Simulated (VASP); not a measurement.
# MgCdTeS (P3m1) in VASP: notebook

MgCdTeS is run at these levels: PBE; tasks: single point.

All numbers are computed with VASP 6.6.1; they aren't measurements. Logs are shortened: lines on timing, memory, paths and dates and some standing lists are left out, and cuts for length are marked.

## 1. The cell of the first run

The structure is trigonal, space group P3m1 (No. 156). Conventional cell: a = 4.724 Å, b = 4.724 Å, c = 5.501 Å, α = 90.00°, β = 90.00°, γ = 120.00°. Mg (site symmetry 3m) has 3 S at 2.78 Å and 3 Te at 3.66 Å and 3 Cd at 3.70 Å within 3.7 Å. Within 2.6 Å of Cd (site symmetry 3m) lie 1 S at 1.94 Å. Within 3.8 Å of Te (site symmetry 3m) lie 3 Cd at 2.79 Å and 3 Mg at 3.66 Å and 3 S at 3.71 Å. S (site symmetry 3m) has 1 Cd at 1.94 Å within 2.6 Å.

The cell was built from a structure type or drawn by symmetry, and may not be a known phase.

## 2. Single point, PBE

Input file INCAR:

```
SYSTEM = MgCdTeS
PREC = Accurate ; ENCUT = 600
EDIFF = 1E-6 ; ISMEAR = 0
SIGMA = 0.1 ; LREAL = .FALSE.
LASPH = .TRUE. ; NELM = 120
ALGO = Normal ; ISIF = 2
LWAVE = .FALSE. ; LCHARG = .FALSE.
GGA = PE ; NBANDS = 21
GGA_COMPAT = .FALSE.
```

Input file KPOINTS:

```
regular mesh
0
G
  6 6 4
  0 0 0
```

Input file POSCAR:

```
MgCdTeS
1.0
    4.7238822100      0.0000000000      0.0000000000
   -2.3619411100      4.0910020000      0.0000000000
    0.0000000000      0.0000000000      5.5006896000
Mg Cd Te S
1 1 1 1
Direct
    0.3333333300      0.6666666700      0.0046010000
    0.0000000000      0.0000000000      0.4580490000
    0.6666666700      0.3333333300      0.5612959900
    0.0000000000      0.0000000000      0.1052520000
```

Potentials or basis: VASP PAW PBE potentials, release 64 (Mg, Cd, Te, S).

The run is started by

```sh
cat potpaw_PBE.64/Mg/POTCAR potpaw_PBE.64/Cd/POTCAR potpaw_PBE.64/Te/POTCAR potpaw_PBE.64/S/POTCAR > POTCAR
mpirun -np 1 vasp_std > vasp.out
```

OUTCAR:

```text
SYSTEM = MgCdTeS
   PREC = Accurate
   ENCUT = 600
   EDIFF = 1E-6
   ISMEAR = 0
   LREAL = .FALSE.
   LASPH = .TRUE.
   NELM = 120
   ISIF = 2
   GGA = PE

 ion  position               nearest neighbor table
   1  0.333  0.667  0.005-   4 2.78   4 2.78   4 2.78   3 3.66   3 3.66   3 3.66   2 3.70   2 3.70
                             2 3.70
   2  0.000  0.000  0.458-   4 1.94   3 2.79   3 2.79   3 2.79   1 3.70   1 3.70   1 3.70
   3  0.667  0.333  0.561-   2 2.79   2 2.79   2 2.79   1 3.66   1 3.66   1 3.66
   4  0.000  0.000  0.105-   2 1.94   1 2.78   1 2.78   1 2.78

  LATTYP: Found a hexagonal cell.
 ALAT       =     4.7238822100
 C/A-ratio  =     1.1644425825

  Lattice vectors:

 A1 = (   4.7238822100,   0.0000000000,   0.0000000000)
 A2 = (  -2.3619411100,   4.0910020000,   0.0000000000)
 A3 = (   0.0000000000,   0.0000000000,   5.5006896000)

Analysis of symmetry for initial positions (statically):
=====================================================================
 Subroutine PRICEL returns:
 Original cell was already a primitive cell.

 Routine SETGRP: Setting up the symmetry group for a
 hexagonal supercell.

 Subroutine GETGRP returns: Found  6 space group operations
 (whereof  6 operations were pure point group operations)
 out of a pool of 24 trial point group operations.

The static configuration has the point symmetry C_3v.

Analysis of symmetry for dynamics (positions and initial velocities):
=====================================================================
 Subroutine PRICEL returns:
 Original cell was already a primitive cell.

 Routine SETGRP: Setting up the symmetry group for a
 hexagonal supercell.

 Subroutine GETGRP returns: Found  6 space group operations
 (whereof  6 operations were pure point group operations)
 out of a pool of 24 trial point group operations.

The dynamic configuration has the point symmetry C_3v.

 Subroutine INISYM returns: Found  6 space group operations
 (whereof  6 operations are pure point group operations),
 and found     1 'primitive' translations

----------------------------------------------------------------------------------------

                                     Primitive cell

  volume of cell :     106.3031

  direct lattice vectors                    reciprocal lattice vectors
     4.723882210  0.000000000  0.000000000     0.211690291  0.122219447  0.000000000
    -2.361941110  4.091002000  0.000000000     0.000000000  0.244438893  0.000000000
     0.000000000  0.000000000  5.500689600     0.000000000  0.000000000  0.181795388

  length of vectors
     4.723882210  4.723882214  5.500689600     0.244438893  0.244438893  0.181795388

  position of ions in fractional coordinates (direct lattice)
     0.333333330  0.666666670  0.004601000
     0.000000000  0.000000000  0.458049000
     0.666666670  0.333333330  0.561295990
     0.000000000  0.000000000  0.105252000

  ion indices of the primitive-cell ions
   primitive index   ion index
                 1           1
                 2           2
                 3           3
                 4           4

----------------------------------------------------------------------------------------

 KPOINTS: regular mesh

Automatic generation of k-mesh.
 Grid dimensions read from file:
 generate k-points for:    6    6    4

 Generating k-lattice:

  Cartesian coordinates                     Fractional coordinates (reciprocal lattice)
     0.035281715  0.020369908  0.000000000     0.166666667  0.000000000  0.000000000
     0.000000000  0.040739815  0.000000000     0.000000000  0.166666667  0.000000000
     0.000000000  0.000000000  0.045448847     0.000000000  0.000000000  0.250000000

  Length of vectors
     0.040739816  0.040739815  0.045448847

  Shift w.r.t. Gamma in fractional coordinates (k-lattice)
     0.000000000  0.000000000  0.000000000

 Subroutine IBZKPT returns following result:
 ===========================================

 Found     24 irreducible k-points:

 Following reciprocal coordinates:
            Coordinates               Weight
  0.000000  0.000000  0.000000      1.000000
  0.166667 -0.000000  0.000000      6.000000
  0.333333 -0.000000  0.000000      6.000000
  0.500000 -0.000000  0.000000      3.000000
  0.166667  0.166667  0.000000      6.000000
  0.333333  0.166667  0.000000     12.000000
[... 16 lines left out ...]
  0.333333  0.166667  0.500000     12.000000
  0.333333  0.333333  0.500000      2.000000
   k-points           NKPTS =     24   k-points in BZ     NKDIM =     24   number of bands    NBANDS=     21
   number of dos      NEDOS =    301   number of ions     NIONS =      4
   total plane-waves  NPLWV =  76800
   dimension x,y,z NGX =    40 NGY =   40 NGZ =   48
   dimension x,y,z NGXF=    80 NGYF=   80 NGZF=   96
   ions per type =               1   1   1   1
   NGX,Y,Z   is equivalent  to a cutoff of  14.08, 14.08, 14.51 a.u.
   NGXF,Y,Z  is equivalent  to a cutoff of  28.15, 28.15, 29.01 a.u.
 SYSTEM =  MgCdTeS
   PREC   = accura    normal or accurate (medium, high low for compatibility)
   ISTART =      0    job   : 0-new  1-cont  2-samecut
   ICHARG =      2    charge: 1-file 2-atom 10-const
   ISPIN  =      1    spin polarized calculation?
   LNONCOLLINEAR =      F non collinear calculations
   LSORBIT =      F    spin-orbit coupling
   LASPH  =      T    aspherical Exc in radial PAW
   ENCUT  =  600.0 eV  44.10 Ry    6.64 a.u.   9.43  9.43 10.99*2*pi/ulx,y,z
   NELM   =    120;   NELMIN=  2; NELMDL= -5     # of ELM steps
   EDIFF  = 0.1E-05   stopping-criterion for ELM
   LREAL  =      F    real-space projection
   EDIFFG = 0.1E-04   stopping-criterion for IOM
   NSW    =      0    number of steps for IOM
   IBRION =     -1    ionic relax: 0-MD 1-quasi-New 2-CG
   NFREE  =      0    steps in history (QN), initial steepest desc. (CG)
   ISIF   =      2    stress and relaxation
   ISYM   =      2    0-nonsym 1-usesym 2-fastsym
   POTIM  = 0.5000    time-step for ionic-motion
   TEBEG  =    0.0;   TEEND  =   0.0 temperature during run
   PSTRESS=    0.0 pullay stress
   NELECT =      26.0000    total number of electrons
   NUPDOWN=      -1.0000    fix difference up-down
   EMIN   =  10.00;   EMAX   =-10.00  energy-range for DOS
   EFERMI =   0.00;   METHOD = LEGACY
   ISMEAR =     0;   SIGMA  =   0.10  broadening in eV -4-tet -1-fermi 0-gaus
   EFERMI_NEDOS =   21; number of points for ismear=-14 and -15
   IALGO  =     38    algorithm
   IMIX   =      4    mixing-type and parameters
     AMIX     =   0.40;   BMIX     =  1.00
     AMIX_MAG =   1.60;   BMIX_MAG =  1.00
  volume/ion in A,a.u.               =      26.58       179.34
  Fermi-wavevector in a.u.,A,eV,Ry     =   1.023805  1.934711 14.261314  1.048177
  Thomas-Fermi vector in A             =   2.157558
   LORBIT       =      0    0 simple, 1 ext, 2 COOP (PROOUT), +10 PAW based schemes
   GGA     = PE    functional components
   LHFCALC =     F    Hartree Fock is set to
   AEXX    =    0.0000 exact exchange contribution
   IVDW    =     0    specifies the selected vdW correction
   LEPSILON=     F    determine dielectric tensor
   LRPA    =     F    only Hartree local field effects (RPA)
 non-spin polarized calculation
 Gauss-broadening in eV      SIGMA  =   0.10
  energy-cutoff  :      600.00
  volume of cell :      106.30
 maximum number of plane-waves:      3585
 NGX is ok and might be reduce to    40
   NGX = 19   NGY = 19   NGZ = 21

 number of electron      25.9999998 magnetization

 Free energy of the ion-electron system (eV)
  ---------------------------------------------------
  ext. energy  EPLUGINS =         0.00000000
  ---------------------------------------------------
  free energy    TOTEN  =        -8.71400886 eV

  energy without entropy =       -8.71388578  energy(sigma->0) =       -8.71394732

 E-fermi :   3.5840     XC(G=0):  -8.9421

 val. band max:        3.3959737869   @ k =   0.1667  -0.0000   0.0000
 cond. band min:       3.7244316857   @ k =   0.0000   0.0000   0.0000
 fundamental gap:      0.3284578988
 Fermi energy:         3.5839982446

 k-point     1 :       0.0000    0.0000    0.0000
  band No.  band energies     occupation
      1     -10.6262      2.00000
      2      -7.7145      2.00000
      3      -5.8979      2.00000
      4      -5.8979      2.00000
      5      -5.5602      2.00000
      6      -5.5602      2.00000
[... 13 lines left out ...]
     20       9.3522      0.00000
     21       9.7006      0.00000

 k-point     2 :       0.1667   -0.0000    0.0000
  band No.  band energies     occupation
      1     -10.6009      2.00000
      2      -7.6367      2.00000
      3      -5.9112      2.00000
      4      -5.9000      2.00000
      5      -5.5655      2.00000
      6      -5.5317      2.00000
[... 13 lines left out ...]
     20       9.5481      0.00000
     21      10.4558      0.00000

 k-point     3 :       0.3333   -0.0000    0.0000
  band No.  band energies     occupation
      1     -10.5502      2.00000
      2      -7.4721      2.00000
      3      -5.9240      2.00000
      4      -5.9047      2.00000
      5      -5.5313      2.00000
      6      -5.4720      2.00000
[... 13 lines left out ...]
     20       9.8354      0.00000
     21      11.5526      0.00000

 k-point     4 :       0.5000   -0.0000    0.0000
  band No.  band energies     occupation
      1     -10.5249      2.00000
      2      -7.3863      2.00000
      3      -5.9233      2.00000
      4      -5.9071      2.00000
      5      -5.4669      2.00000
      6      -5.4407      2.00000
[... 13 lines left out ...]
     20      11.0983      0.00000
     21      11.9200      0.00000

 k-point     5 :       0.1667    0.1667    0.0000
  band No.  band energies     occupation
      1     -10.5630      2.00000
      2      -7.5145      2.00000
      3      -5.9229      2.00000
      4      -5.9037      2.00000
      5      -5.5580      2.00000
      6      -5.4808      2.00000
[... 13 lines left out ...]
     20      10.1475      0.00000
     21      10.5672      0.00000

 k-point     6 :       0.3333    0.1667    0.0000
  band No.  band energies     occupation
      1     -10.5251      2.00000
      2      -7.3873      2.00000
      3      -5.9263      2.00000
      4      -5.9055      2.00000
      5      -5.5068      2.00000
      6      -5.4329      2.00000
[... 13 lines left out ...]
     20      10.8731      0.00000
     21      11.3756      0.00000

 k-point     7 :       0.3333    0.3333    0.0000
  band No.  band energies     occupation
      1     -10.5127      2.00000
      2      -7.3451      2.00000
      3      -5.9301      2.00000
      4      -5.9024      2.00000
      5      -5.4885      2.00000
      6      -5.4344      2.00000
[... 13 lines left out ...]
     20      10.4576      0.00000
     21      11.0968      0.00000
[... 291 lines left out ...]
      1     -10.4559      2.00000
      2      -7.4253      2.00000
      3      -5.9541      2.00000
      4      -5.9237      2.00000
      5      -5.6702      2.00000
      6      -5.4710      2.00000
[... 13 lines left out ...]
     20       9.8598      0.00000
     21      11.0651      0.00000

 k-point    21 :       0.5000   -0.0000    0.5000
  band No.  band energies     occupation
      1     -10.4358      2.00000
      2      -7.3525      2.00000
      3      -5.9475      2.00000
      4      -5.9269      2.00000
      5      -5.6580      2.00000
      6      -5.4400      2.00000
[... 13 lines left out ...]
     20      10.7489      0.00000
     21      11.2519      0.00000

 k-point    22 :       0.1667    0.1667    0.5000
  band No.  band energies     occupation
      1     -10.4660      2.00000
      2      -7.4629      2.00000
      3      -5.9554      2.00000
      4      -5.9228      2.00000
      5      -5.6748      2.00000
      6      -5.4868      2.00000
[... 13 lines left out ...]
     20      10.0315      0.00000
     21      11.1275      0.00000

 k-point    23 :       0.3333    0.1667    0.5000
  band No.  band energies     occupation
      1     -10.4359      2.00000
      2      -7.3525      2.00000
      3      -5.9535      2.00000
      4      -5.9246      2.00000
      5      -5.6635      2.00000
      6      -5.4438      2.00000
[... 13 lines left out ...]
     20      10.6351      0.00000
     21      11.1528      0.00000

 k-point    24 :       0.3333    0.3333    0.5000
  band No.  band energies     occupation
      1     -10.4260      2.00000
      2      -7.3175      2.00000
      3      -5.9587      2.00000
      4      -5.9191      2.00000
      5      -5.6612      2.00000
      6      -5.4337      2.00000
[... 13 lines left out ...]
     20      10.4745      0.00000
     21      11.1041      0.00000

------------------------ aborting loop because EDIFF is reached ----------------------------------------

  FORCE on cell =-STRESS in cart. coord.  units (eV):
  Direction    XX          YY          ZZ          XY          YZ          ZX
  --------------------------------------------------------------------------------------
  -------------------------------------------------------------------------------------
  Total       -0.8584119     -0.8584119     27.3915058      0.0000000      0.0000000     -0.0000000
  in kB      -12.9377989    -12.9377989    412.8388885      0.0000000      0.0000000     -0.0000000
  external PRESSURE =     128.9877636 kB  Pullay stress =       0.0000000 kB

 VOLUME and BASIS-vectors are now :
 -----------------------------------------------------------------------------
  energy-cutoff  :      600.00
  volume of cell :      106.30
      direct lattice vectors                 reciprocal lattice vectors
     4.723882210  0.000000000  0.000000000     0.211690291  0.122219447  0.000000000
    -2.361941110  4.091002000  0.000000000     0.000000000  0.244438893  0.000000000
     0.000000000  0.000000000  5.500689600     0.000000000  0.000000000  0.181795388

 POSITION                                       TOTAL-FORCE (eV/Angst)
 -----------------------------------------------------------------------------------
     -0.00000      2.72733      0.02531         0.000000     -0.000000     -0.273848
      0.00000      0.00000      2.51959         0.000000      0.000000     12.075821
      2.36194      1.36367      3.08752        -0.000000     -0.000000      1.530096
      0.00000      0.00000      0.57896         0.000000     -0.000000    -13.332069
 -----------------------------------------------------------------------------------
    total drift:                               -0.000006      0.000004      0.000134

  FREE ENERGIE OF THE ION-ELECTRON SYSTEM (eV)
  ---------------------------------------------------
  free  energy   TOTEN  =        -8.7140088577 eV

  energy  without entropy=       -8.7138857771  energy(sigma->0) =       -8.71394732
```

Wall time 2.6 min (1 thread of Intel Xeon 8259CL, shared host); peak memory 0.31 GiB.

What came out:

| Quantity | Value |
| --- | --- |
| Free energy | -8.7140 eV |
| Pressure | 12.9 GPa |
| Largest force | 13.332 eV/Å |
| Band gap on the k mesh | 0.33 eV (least direct gap 0.45 eV) |

Forces on the atoms (eV/Å):
```
Mg    0.000   0.000  -0.274
Cd    0.000   0.000  12.076
Te    0.000   0.000   1.530
S     0.000   0.000 -13.332
```

Caveat: the cell stands under pressure; spin-orbit coupling is left out, which moves the levels of the heavy elements; forces of over 1 eV/Å act on the atoms, so gaps and moduli don't describe the material at rest. A k mesh can miss the band edges.

[end of part 1 of 2]
